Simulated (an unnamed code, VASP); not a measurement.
# One calculation of HCl, two programs

```
CELL_PARAMETERS angstrom
0.00000 2.51727 3.22399
2.36671 0.00000 3.22399
2.36671 2.51727 0.00000
ATOMIC_POSITIONS crystal
H 0.00000 0.00000 0.00000
Cl 0.50000 0.50000 0.50000
```

Alike in both runs: task single point; functional PBEsol; k mesh 18 × 18 × 18; occupations gaussian, width 0.15 eV; no spin polarisation.

|  | VASP | unnamed code |
| --- | --- | --- |
| version | VASP 6.6.1 | unnamed code |
| potentials or method | VASP PAW PBE potentials, release 64 (H, Cl) | scalar-relativistic, plane waves, PAW |
| plane-wave cutoff (eV) | 520 | 420 |
| valence electrons in the cell | 8 | 8 |

VASP gave:

- gap on the k mesh at the Fermi level (eV): none
- pressure (GPa): -10.4
- traceless stress, the component that is largest in VASP (GPa): 8.36

Task: Estimate the unnamed code's values.

Result: gap on the k mesh at the Fermi level (eV): none; pressure (GPa): -10.3; traceless stress, the component that is largest in VASP (GPa): 8.35.

VASP's potentials were made for PBE, not for PBEsol. A gap of «none» marks a metal or a gap that the smearing closes. The functional is the same, so the differences come from potentials, cutoffs and numerics.

Time and hardware:

|  | VASP | unnamed code |
| --- | --- | --- |
| wall time | not given | 20 s |
| run on | 1 core | 1 thread |
| processor | virtual AMD Turin | Arm Neoverse V1 |
| launch command | `mpirun -np 1 vasp_std > vasp.out` | `dft run input.yaml --threads 1 --pin off --max-ram 2560MiB --backend cpu --events-out ev --progress --plain --runs-dir out` |

Each time is that of a single run on a shared host, so it is rough. A run may also have computed things that aren't shown. The unnamed code was a development build.
